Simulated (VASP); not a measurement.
Wanted: the native input for a VASP 6.6.1 run.

```
Task                   : single point
Functional             : PBE
Potentials or basis    : VASP PAW PBE potentials, release 64 (B, As)
Cutoff                 : 500 eV
k mesh                 : 6 × 6 × 6
Occupations            : gaussian, width 0.01 eV
Spin                   : no spin polarisation
Dipole correction      : no
Further INCAR settings : ALGO = Normal; EDIFF = 1e-06; NBANDS = 11
```

The structure of BAs lies in POSCAR:

```
BAs
1.0
   -0.0179390071      2.3918676074      2.3918676074
    2.3918676074     -0.0179390071      2.3918676074
    2.3739286003      2.3739286003      0.0000000000
B As
1 1
Direct
   -0.0006060666     -0.0006060666      0.0006060666
    0.2506060666      0.2506060666      0.2493939334
```

This cell differs from its parent crystal: shear xy strain -1.5%.

These files were run (other wordings do the same):

INCAR

```
SYSTEM = BAs
PREC = Accurate ; ENCUT = 500
EDIFF = 1E-6 ; ISMEAR = 0
SIGMA = 0.01 ; LREAL = .FALSE.
LASPH = .TRUE. ; NELM = 120
ALGO = Normal ; ISIF = 2
LWAVE = .FALSE. ; LCHARG = .FALSE.
GGA = PE ; NBANDS = 11
GGA_COMPAT = .FALSE.
```

KPOINTS

```
regular mesh
0
G
  6 6 6
  0 0 0
```

Potentials or basis: VASP PAW PBE potentials, release 64 (B, As).

Command:

```bash
$ cat potpaw_PBE.64/B/POTCAR potpaw_PBE.64/As/POTCAR > POTCAR
$ mpirun -np 1 vasp_std > vasp.out
```

Results of the run:

```
Pressure               : 2.9 GPa
Largest force          : 0.013 eV/Å
Band gap on the k mesh : 1.21 eV, indirect (least direct gap 3.10 eV)
```

Caveat: the cell differs from its parent crystal (shear xy strain -1.5%).

It took 7.5 s on 1 thread of AMD EPYC 9R45 96-Core Processor (Zen 5), with other jobs on the host, peak memory 0.12 GiB.
